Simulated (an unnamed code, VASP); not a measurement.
## Cs3S in VASP and in the unnamed code

```
Cs S
1.0
    -2.76579    2.76579    5.90995
     2.76579   -2.76579    5.90995
     2.76579    2.76579   -5.90995
Cs S
3 1
Cartesian
  0.0000 0.0000 5.9100
  2.7658 0.0000 2.9550
  0.0000 2.7658 2.9550
  0.0000 0.0000 0.0000
```

Alike in both runs: functional PBE; k mesh 12 × 12 × 12; occupations gaussian, width 0.1 eV; no spin polarisation.

The unnamed code relaxed the structure, and its values are those at the end. VASP's run is a single point on that final structure, the one shown.

|  | VASP | unnamed code |
| --- | --- | --- |
| version | VASP 6.6.1 | unnamed code |
| potentials or method | VASP PAW PBE potentials, release 64 (Cs_sv, S) | scalar-relativistic, plane waves, PAW |
| plane-wave cutoff (eV) | 520 | 420 |
| valence electrons in the cell | 33 | 33 |

```tsv
	VASP	unnamed code	unnamed code less VASP
gap on the k mesh at the Fermi level (eV)	none	none	-
pressure (GPa)	0.0	0.0	-0.04
```

A gap of «none» marks a metal or a gap that the smearing closes.

Spin-orbit coupling is off throughout.

Run times:

- unnamed code: 201 s of wall time on 1 thread of an Arm Neoverse V2, started by `dft run input.yaml --threads 1 --pin off --max-ram 2560MiB --backend cpu --events-out ev --progress --plain --runs-dir out`.

Each time is that of a single run on a shared host, so it is rough. The unnamed code's time covers its whole relaxation, of 6 steps. The unnamed code was a development build. These times show the scale of the cost.
